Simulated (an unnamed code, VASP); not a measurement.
# TaWC2: VASP beside the unnamed code

INCAR

```
ALGO = Normal
EDIFF = 1E-6
ENCUT = 520
GGA = PS
ISIF = 2
ISMEAR = 0
LASPH = T
LCHARG = T
LELF = T
LREAL = F
LVHAR = T
LWAVE = F
NBANDS = 24
NELM = 100
PREC = Accurate
SIGMA = 0.1
```

The input KPOINTS:

```
k-points
0
Gamma
  15 15 15
```

POSCAR

```
TaWC2
1.0
    1.5908588748      0.9184827996      5.0867739587
   -1.5908588748      0.9184827996      5.0867739587
    0.0000000000     -1.8369655993      5.0867739587
Ta W C
1 1 2
Direct
    0.4947892653      0.4947892653      0.4947892653
   -0.0041589312     -0.0041589312     -0.0041589312
    0.7316278243      0.7316278243      0.7316278243
    0.2777418416      0.2777418416      0.2777418416
```

Input for the unnamed code:

```yaml
crystal:
  lattice:
    - [1.5908588748, 0.9184827996, 5.0867739587]
    - [-1.5908588748, 0.9184827996, 5.0867739587]
    - [0.0, -1.8369655993, 5.0867739587]
  atoms:
    - { symbol: Ta, position: [0.4947892653, 0.4947892653, 0.4947892653] }
    - { symbol: W, position: [-0.0041589312, -0.0041589312, -0.0041589312] }
    - { symbol: C, position: [0.7316278243, 0.7316278243, 0.7316278243] }
    - { symbol: C, position: [0.2777418416, 0.2777418416, 0.2777418416] }
basis:
  ecutwfc: 420
kpoints:
  mp_grid: { grid: [15, 15, 15] }
hamiltonian:
  xc: pbesol
scf:
  occupations: { method: gaussian, width: 0.1 }
output:
  forces: true
  stress: true
  eigenvalues: true
```

Alike in both runs: task single point; functional PBEsol; k mesh 15 × 15 × 15; occupations gaussian, width 0.1 eV; no spin polarisation.

|  | VASP | unnamed code |
| --- | --- | --- |
| version | VASP 6.6.1 | unnamed code |
| potentials or method | VASP PAW PBE potentials, release 64 (Ta_pv, W_sv, C), cutoff 520 eV | scalar-relativistic, plane waves, PAW |
| valence electrons in the cell | 33 | 35 |

|  | VASP | unnamed code | unnamed code less VASP |
| --- | --- | --- | --- |
| gap on the k mesh at the Fermi level (eV) | none | none | - |
| pressure (GPa) | 2.2 | 1.3 | -0.89 |
| traceless stress, the component that is largest in VASP (GPa) | -1.54 | -1.39 | +0.152 |
| rms of the force components (eV/Å) | 2.464 | 2.449 | -0.0155 |

VASP's potentials were made for PBE, not for PBEsol. Atom by atom the forces differ by 0.017 eV/Å (rms over components). A gap of «none» marks a metal or a gap that the smearing closes. VASP's potentials hold 33 valence electrons a cell and the unnamed code's 35, so a difference there can come from the potentials and not from the codes.

Neither program's run includes spin-orbit coupling.

Cost of the runs:

|  | VASP | unnamed code |
| --- | --- | --- |
| wall time | not given | 57 s |
| run on | 1 core | 1 thread |
| processor | Intel Xeon Platinum 8259CL (Skylake/Cascade Lake) | not recorded |
| launch command | `mpirun -np 1 vasp_std > vasp.out` | `dft run input.yaml --threads 1 --pin off --max-ram 1331MiB --backend cpu --events-out ev --progress --plain --runs-dir out` |

Each run was timed once on a host shared with other jobs, which can slow it. A time includes anything else that the run computed. The unnamed code was a development build. These times show the scale of the cost.
